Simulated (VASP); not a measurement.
# TaF4 (I4mm) in VASP: relaxation of cell and atoms with PBE

Aim: the relaxation of cell and atoms of TaF4 with PBE.

All numbers are computed with VASP 6.6.1; they aren't measurements. Logs are shortened: lines on timing, memory, paths and dates and some standing lists are left out, and cuts for length are marked.

### 1 The cell of the first run

Symmetry: I4mm, No. 107, tetragonal system. The conventional cell has a = 5.149 Å, b = 5.149 Å, c = 5.845 Å, α = 90.00°, β = 90.00°, γ = 90.00°. Ta (site symmetry 4mm) has 12 F at 2.58 to 3.30 Å within 3.4 Å. F (site symmetry 2mm) has 1 F at 0.97 Å within 1.3 Å. F (site symmetry 2mm) has 1 F at 0.97 Å within 1.3 Å.

The cell was generated, and may not be a known phase.

### 2 Relaxation of cell and atoms, PBE

Contents of INCAR:

```
SYSTEM = TaF4
ALGO = Normal
EDIFF = 1E-7
EDIFFG = -0.08
ENCUT = 600
GGA = PE
GGA_COMPAT = .FALSE.
IBRION = 2
ISIF = 3
ISMEAR = 0
LASPH = .TRUE.
LCHARG = .FALSE.
LREAL = .FALSE.
LWAVE = .FALSE.
NELM = 120
NELMIN = 4
NSW = 36
PREC = Accurate
SIGMA = 0.15
```

Contents of KPOINTS:

```
k-points
0
G
  3 3 3
  0 0 0
```

Contents of POSCAR:

```
TaF4
1.0
   -2.5746192800      2.5746192800      2.9225423500
    2.5746192800     -2.5746192800      2.9225423500
    2.5746192800      2.5746192800     -2.9225423500
Ta F
1 4
Direct
    0.6221013100      0.6221013100      0.0000000000
    0.4752479900      0.9752479900      0.5000000000
    0.9752479900      0.4752479900      0.5000000000
    0.6416216900      0.1416216900      0.5000000000
    0.1416216900      0.6416216900      0.5000000000
```

Potentials or basis: VASP PAW PBE potentials, release 64 (Ta_pv, F).

The run is started by

```console
$ cat potpaw_PBE.64/Ta_pv/POTCAR potpaw_PBE.64/F/POTCAR > POTCAR
$ mpirun -np 1 vasp_std > vasp.out
```

OUTCAR:

```text
SYSTEM = TaF4
   EDIFF = 1E-7
   EDIFFG = -0.08
   ENCUT = 600
   GGA = PE
   IBRION = 2
   ISIF = 3
   ISMEAR = 0
   LASPH = .TRUE.
   LREAL = .FALSE.
   NELM = 120
   NELMIN = 4
   NSW = 36
   PREC = Accurate

 ion  position               nearest neighbor table
   1  0.622  0.622  0.000-   5 2.58   4 2.58   4 2.58   5 2.58   2 2.71   3 2.71   2 2.71   3 2.71

   2  0.475  0.975  0.500-   4 0.97   1 2.71   1 2.71
   3  0.975  0.475  0.500-   5 0.97   1 2.71   1 2.71
   4  0.642  0.142  0.500-   2 0.97   1 2.58   1 2.58
   5  0.142  0.642  0.500-   3 0.97   1 2.58   1 2.58

  LATTYP: Found a body centered tetragonal cell.
 ALAT       =     5.1492385600
 C/A-ratio  =     1.1351357355

  Lattice vectors:

 A1 = (  -2.5746192800,   2.5746192800,   2.9225423500)
 A2 = (   2.5746192800,  -2.5746192800,   2.9225423500)
 A3 = (   2.5746192800,   2.5746192800,  -2.9225423500)

Analysis of symmetry for initial positions (statically):
=====================================================================
 Subroutine PRICEL returns:
 Original cell was already a primitive cell.

 Routine SETGRP: Setting up the symmetry group for a
 body centered tetragonal supercell.

 Subroutine GETGRP returns: Found  8 space group operations
 (whereof  8 operations were pure point group operations)
 out of a pool of 16 trial point group operations.

The static configuration has the point symmetry C_4v.

Analysis of symmetry for dynamics (positions and initial velocities):
=====================================================================
 Subroutine PRICEL returns:
 Original cell was already a primitive cell.

 Routine SETGRP: Setting up the symmetry group for a
 body centered tetragonal supercell.

 Subroutine GETGRP returns: Found  8 space group operations
 (whereof  8 operations were pure point group operations)
 out of a pool of 16 trial point group operations.

The dynamic configuration has the point symmetry C_4v.

 Subroutine INISYM returns: Found  8 space group operations
 (whereof  8 operations are pure point group operations),
 and found     1 'primitive' translations

----------------------------------------------------------------------------------------

                                     Primitive cell

  volume of cell :      77.4902

  direct lattice vectors                    reciprocal lattice vectors
    -2.574619280  2.574619280  2.922542350     0.000000000  0.194203471  0.171083919
     2.574619280 -2.574619280  2.922542350     0.194203471  0.000000000  0.171083919
     2.574619280  2.574619280 -2.922542350     0.194203471  0.194203471  0.000000000

  length of vectors
     4.668895229  4.668895229  4.668895229     0.258814017  0.258814017  0.274645182

  position of ions in fractional coordinates (direct lattice)
     0.622101310  0.622101310  0.000000000
     0.475247990  0.975247990  0.500000000
     0.975247990  0.475247990  0.500000000
     0.641621690  0.141621690  0.500000000
     0.141621690  0.641621690  0.500000000

  ion indices of the primitive-cell ions
   primitive index   ion index
                 1           1
                 2           2
                 3           3
                 4           4
                 5           5

----------------------------------------------------------------------------------------

 KPOINTS: k-points

Automatic generation of k-mesh.
 Grid dimensions read from file:
 generate k-points for:    3    3    3

 Generating k-lattice:

  Cartesian coordinates                     Fractional coordinates (reciprocal lattice)
     0.000000000  0.064734490  0.057027973     0.333333333  0.000000000 -0.000000000
     0.064734490  0.000000000  0.057027973     0.000000000  0.333333333 -0.000000000
     0.064734490  0.064734490  0.000000000     0.000000000  0.000000000  0.333333333

  Length of vectors
     0.086271339  0.086271339  0.091548394

  Shift w.r.t. Gamma in fractional coordinates (k-lattice)
     0.000000000  0.000000000  0.000000000

 Subroutine IBZKPT returns following result:
 ===========================================

 Found      6 irreducible k-points:

 Following reciprocal coordinates:
            Coordinates               Weight
  0.000000  0.000000  0.000000      1.000000
  0.333333  0.000000 -0.000000      8.000000
  0.333333  0.333333 -0.000000      8.000000
 -0.333333  0.333333  0.000000      4.000000
 -0.333333  0.333333  0.333333      4.000000
 -0.333333 -0.333333  0.333333      2.000000
   k-points           NKPTS =      6   k-points in BZ     NKDIM =      6   number of bands    NBANDS=     23
   number of dos      NEDOS =    301   number of ions     NIONS =      5
   total plane-waves  NPLWV =  64000
   dimension x,y,z NGX =    40 NGY =   40 NGZ =   40
   dimension x,y,z NGXF=    80 NGYF=   80 NGZF=   80
   ions per type =               1   4
   NGX,Y,Z   is equivalent  to a cutoff of  14.24, 14.24, 14.24 a.u.
   NGXF,Y,Z  is equivalent  to a cutoff of  28.49, 28.49, 28.49 a.u.
 SYSTEM =  TaF4
   PREC   = accura    normal or accurate (medium, high low for compatibility)
   ISTART =      0    job   : 0-new  1-cont  2-samecut
   ICHARG =      2    charge: 1-file 2-atom 10-const
   ISPIN  =      1    spin polarized calculation?
   LNONCOLLINEAR =      F non collinear calculations
   LSORBIT =      F    spin-orbit coupling
   LASPH  =      T    aspherical Exc in radial PAW
   ENCUT  =  600.0 eV  44.10 Ry    6.64 a.u.   9.32  9.32  9.32*2*pi/ulx,y,z
   NELM   =    120;   NELMIN=  4; NELMDL= -5     # of ELM steps
   EDIFF  = 0.1E-06   stopping-criterion for ELM
   LREAL  =      F    real-space projection
   EDIFFG = -.8E-01   stopping-criterion for IOM
   NSW    =     36    number of steps for IOM
   IBRION =      2    ionic relax: 0-MD 1-quasi-New 2-CG
   NFREE  =      1    steps in history (QN), initial steepest desc. (CG)
   ISIF   =      3    stress and relaxation
   ISYM   =      2    0-nonsym 1-usesym 2-fastsym
   POTIM  = 0.5000    time-step for ionic-motion
   TEBEG  =    0.0;   TEEND  =   0.0 temperature during run
   PSTRESS=    0.0 pullay stress
   NELECT =      39.0000    total number of electrons
   NUPDOWN=      -1.0000    fix difference up-down
   EMIN   =  10.00;   EMAX   =-10.00  energy-range for DOS
   EFERMI =   0.00;   METHOD = LEGACY
   ISMEAR =     0;   SIGMA  =   0.15  broadening in eV -4-tet -1-fermi 0-gaus
   EFERMI_NEDOS =   21; number of points for ismear=-14 and -15
   IALGO  =     38    algorithm
   IMIX   =      4    mixing-type and parameters
     AMIX     =   0.40;   BMIX     =  1.00
     AMIX_MAG =   1.60;   BMIX_MAG =  1.00
  volume/ion in A,a.u.               =      15.50       104.59
  Fermi-wavevector in a.u.,A,eV,Ry     =   1.302209  2.460819 23.072063  1.695749
  Thomas-Fermi vector in A             =   2.433292
   LORBIT       =      0    0 simple, 1 ext, 2 COOP (PROOUT), +10 PAW based schemes
   GGA     = PE    functional components
   LHFCALC =     F    Hartree Fock is set to
   AEXX    =    0.0000 exact exchange contribution
   IVDW    =     0    specifies the selected vdW correction
   LEPSILON=     F    determine dielectric tensor
   LRPA    =     F    only Hartree local field effects (RPA)
 conjugate gradient relaxation of ions
 non-spin polarized calculation
 Gauss-broadening in eV      SIGMA  =   0.15
  energy-cutoff  :      600.00
  volume of cell :       77.49
 maximum number of plane-waves:      2603
 NGX is ok and might be reduce to    40

--------------------------------------- Ionic step        1  -------------------------------------------

 number of electron      38.9999986 magnetization

 Free energy of the ion-electron system (eV)
  ---------------------------------------------------
  ext. energy  EPLUGINS =         0.00000000
  ---------------------------------------------------
  free energy    TOTEN  =        14.27642161 eV

  energy without entropy =       14.35919069  energy(sigma->0) =       14.31780615

------------------------ aborting loop because EDIFF is reached ----------------------------------------

  FORCE on cell =-STRESS in cart. coord.  units (eV):
  Direction    XX          YY          ZZ          XY          YZ          ZX
  --------------------------------------------------------------------------------------
  -------------------------------------------------------------------------------------
  Total        5.2771389      5.2771389    161.9618622      0.0000000      0.0000000      0.0000000
  in kB      109.1094260    109.1094260   3348.7020290      0.0000000      0.0000000      0.0000000
  external PRESSURE =    1188.9736270 kB  Pullay stress =       0.0000000 kB
[... 98 lines left out ...]
  FREE ENERGIE OF THE ION-ELECTRON SYSTEM (eV)
  ---------------------------------------------------
  free  energy   TOTEN  =       421.0108401891 eV

  energy  without entropy=      421.1238882465  energy(sigma->0) =      421.06736422

 E-fermi :  -1.4495     XC(G=0):  -7.5092

 val. band max:       -1.4658451538   @ k =   0.3333   0.0000  -0.0000
 cond. band min:      -1.4477669369   @ k =  -0.3333   0.3333   0.3333
 fundamental gap:      0.0180782169
 Fermi energy:        -1.4495059824

 k-point     1 :       0.0000    0.0000    0.0000
  band No.  band energies     occupation
      1     -38.5905      2.00000
      2     -38.5905      2.00000
      3     -38.4352      2.00000
      4     -24.4143      2.00000
      5     -23.9179      2.00000
      6     -22.7657      2.00000
[... 145 lines left out ...]
     22      -0.9794      0.00001
     23      -0.9791      0.00001

 E-fermi :  16.4299     XC(G=0): -15.7248

 val. band max:       16.4174598738   @ k =  -0.3333   0.3333   0.0000
 cond. band min:      16.6633942395   @ k =   0.3333   0.0000  -0.0000
 fundamental gap:      0.2459343657
 Fermi energy:        16.4298554840

 k-point     1 :       0.0000    0.0000    0.0000
  band No.  band energies     occupation
      1     -30.3217      2.00000
      2     -26.5274      2.00000
      3     -26.5274      2.00000
      4     -21.6905      2.00000
      5     -16.9698      2.00000
      6     -12.6496      2.00000
[... 145 lines left out ...]
     22      23.2223      0.00000
     23      26.4781      0.00000

 E-fermi :   0.7639     XC(G=0):  -9.0741

 val. band max:        0.7616546466   @ k =  -0.3333   0.3333   0.3333
 cond. band min:       0.8586017509   @ k =  -0.3333  -0.3333   0.3333
 fundamental gap:      0.0969471043
 Fermi energy:         0.7638903594

 k-point     1 :       0.0000    0.0000    0.0000
  band No.  band energies     occupation
      1     -36.8943      2.00000
      2     -36.8943      2.00000
      3     -36.7366      2.00000
      4     -23.7771      2.00000
      5     -23.3938      2.00000
      6     -20.7879      2.00000
[... 145 lines left out ...]
     22       1.9008      0.00000
     23       1.9008      0.00000

 E-fermi :   6.5930     XC(G=0): -11.5895

 val. band max:        6.4328815016   @ k =   0.3333   0.3333  -0.0000
 cond. band min:       6.6196582571   @ k =  -0.3333   0.3333   0.0000
 fundamental gap:      0.1867767554
 Fermi energy:         6.5930077249

 k-point     1 :       0.0000    0.0000    0.0000
  band No.  band energies     occupation
      1     -31.8674      2.00000
      2     -31.8674      2.00000
      3     -31.5387      2.00000
      4     -23.5755      2.00000
      5     -23.3899      2.00000
      6     -18.1583      2.00000
[... 145 lines left out ...]
     22       9.9142      0.00000
     23       9.9142      0.00000

[... ionic steps 4 to 25 ...]

--------------------------------------- Ionic step       26  -------------------------------------------

 number of electron      38.9999995 magnetization

------------------------ aborting loop because EDIFF is reached ----------------------------------------

  FORCE on cell =-STRESS in cart. coord.  units (eV):
  Direction    XX          YY          ZZ          XY          YZ          ZX
  --------------------------------------------------------------------------------------
  -------------------------------------------------------------------------------------
  Total        0.1183114      0.1183114      1.4902918      0.0000000      0.0000000      0.0000000
  in kB        3.4725823      3.4725823     43.7418546      0.0000000      0.0000000      0.0000000
  external PRESSURE =      16.8956731 kB  Pullay stress =       0.0000000 kB
[... 63 lines left out ...]
  energy  without entropy=      -30.7148139875  energy(sigma->0) =      -30.75157107

--------------------------------------- Ionic step       28  -------------------------------------------

 number of electron      38.9999992 magnetization

 Free energy of the ion-electron system (eV)
  ---------------------------------------------------
  ext. energy  EPLUGINS =         0.00000000
  ---------------------------------------------------
  free energy    TOTEN  =       -30.78874312 eV

  energy without entropy =      -30.71514209  energy(sigma->0) =      -30.75194261

 E-fermi :   4.6455     XC(G=0): -10.7247

 val. band max:        4.6287305489   @ k =  -0.3333   0.3333   0.0000
 cond. band min:       4.6567911624   @ k =  -0.3333   0.3333   0.3333
 fundamental gap:      0.0280606135
 Fermi energy:         4.6455018943

 k-point     1 :       0.0000    0.0000    0.0000
  band No.  band energies     occupation
      1     -32.9285      2.00000
      2     -32.9285      2.00000
      3     -32.8227      2.00000
      4     -22.4949      2.00000
      5     -21.2803      2.00000
      6     -20.5836      2.00000
[... 177 lines left out ...]
  FREE ENERGIE OF THE ION-ELECTRON SYSTEM (eV)
  ---------------------------------------------------
  free  energy   TOTEN  =       -30.7887431237 eV

  energy  without entropy=      -30.7151420884  energy(sigma->0) =      -30.75194261

 reached required accuracy - stopping structural energy minimisation
```

Run time: 13 min. Hardware: 1 thread of Intel Xeon 8481C, shared host; peak memory 0.28 GiB.

Results:

```yaml
Free_energy: -30.7887 eV
Relaxed_volume: 10.98 Å³/atom
Relaxed_cell: a = 4.979 Å, b = 4.979 Å, c = 4.979 Å, α = 137.88°, β = 137.88°, γ = 61.08°
Space_group_after_relaxing_to_0.1_Å: I4/mmm (No. 139)
Pressure_after_relaxing: -0.5 GPa
Largest_force_after_relaxing: 0.076 eV/Å
Band_gap_on_the_k_mesh: zero (an odd number of electrons rules out a gap without spin polarisation)
```

Forces on the atoms (eV/Å):
```
Ta   0.000  0.000  0.076
F    0.000  0.000  0.007
F    0.000  0.000  0.007
F    0.000  0.000 -0.045
F    0.000  0.000 -0.045
```

Stress tensor (GPa, compression positive):
```
-0.37  0.00  0.00
 0.00 -0.37  0.00
 0.00  0.00 -0.61
```

Final structure:
```yaml
crystal:
  lattice:
    - [-1.78897, 1.78897, 4.28799]
    - [1.78897, -1.78897, 4.28799]
    - [1.78897, 1.78897, -4.28799]
  atoms:
    - { symbol: Ta, position: [0.57091, 0.57091, 0.00000] }
    - { symbol: F, position: [0.94696, 0.44696, 0.50000] }
    - { symbol: F, position: [0.44696, 0.94696, 0.50000] }
    - { symbol: F, position: [0.19551, 0.69551, 0.50000] }
    - { symbol: F, position: [0.69551, 0.19551, 0.50000] }
```

Levels at points of the mesh, in eV from the Fermi level:
```tsv
k point	band 16	band 17	band 18	band 19	band 20	band 21	band 22	band 23
(0.00, 0.00, 0.00)	-6.11	-5.74	-5.74	-3.97	-0.44	0.29	3.19	4.56
```

Caveat: the k points lie up to 0.63 Å⁻¹ apart in the final cell, too coarse for converged energies and pressures of a metal; the standard files for N, O and F lose accuracy on very short bonds; the volume moved by over 15 % at a fixed basis, so the end points are rough; spin-orbit coupling is left out, which moves the levels of the heavy elements; an odd number of electrons without spin polarisation forces a metal; a magnetic or distorted state may lie lower; the relaxation stopped at a loose force limit of 0.08 eV/Å, so its end isn't a converged minimum.

The gap in the log of VASP goes by the Fermi energy; the results here count the filled bands.